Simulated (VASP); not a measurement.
A run of VASP 6.6.1 is set up as follows.

POSCAR

```
Tl
1.0
   -1.9559951750      1.9559951750      1.9559951750
    1.9559951750     -1.9559951750      1.9559951750
    1.9559951750      1.9559951750     -1.9559951750
Tl
1
Direct
    0.0000000000      0.0000000000      0.0000000000
```

File INCAR.step1:

```
SYSTEM = Tl
PREC = Accurate ; ENCUT = 550
ISMEAR = -1 ; SIGMA = 0.1
LREAL = .FALSE. ; LASPH = .TRUE.
NELM = 120 ; NBANDS = 12
GGA = PE ; ALGO = Normal
EDIFF = 1E-5 ; LWAVE = .TRUE.
LCHARG = .FALSE. ; GGA_COMPAT = .FALSE.
```

File INCAR.step2:

```
SYSTEM = Tl
PREC = Accurate ; ENCUT = 550
EDIFF = 1E-6 ; ISMEAR = -1
SIGMA = 0.1 ; LREAL = .FALSE.
LASPH = .TRUE. ; NELM = 120
ALGO = Normal ; ISIF = 2
LWAVE = .FALSE. ; LCHARG = .FALSE.
METAGGA = R2SCAN ; LMIXTAU = .TRUE.
LUSE_VDW = .TRUE. ; IVDW_NL = 2
BPARAM = 11.95 ; CPARAM = 0.0093
NBANDS = 12 ; ISTART = 1
GGA_COMPAT = .FALSE.
```

KPOINTS

```
Automatic mesh
0
G
  10 10 10
  0 0 0
```

Potentials or basis: VASP PAW PBE potentials, release 64 (Tl_d).

Launch:

```sh
$ cat potpaw_PBE.64/Tl_d/POTCAR > POTCAR
$ cp INCAR.step1 INCAR
$ mpirun -np 1 vasp_std > vasp.out
$ cp INCAR.step2 INCAR
$ mpirun -np 1 vasp_std > vasp.out
```

Task: Predict the band gap on the k mesh.

Result: Zero (an odd number of electrons rules out a gap without spin polarisation).

Task: What does it give for the pressure?

Result: -0.9 GPa.

Caveat: the PAW data sets were made with another functional, which shifts forces and pressure a little; spin-orbit coupling is left out, which moves the levels of the heavy elements.

Timing: the VASP run behind this took 68 s of wall time on one MPI rank of AMD EPYC 7R13 (Zen 3). The host was shared with other jobs.
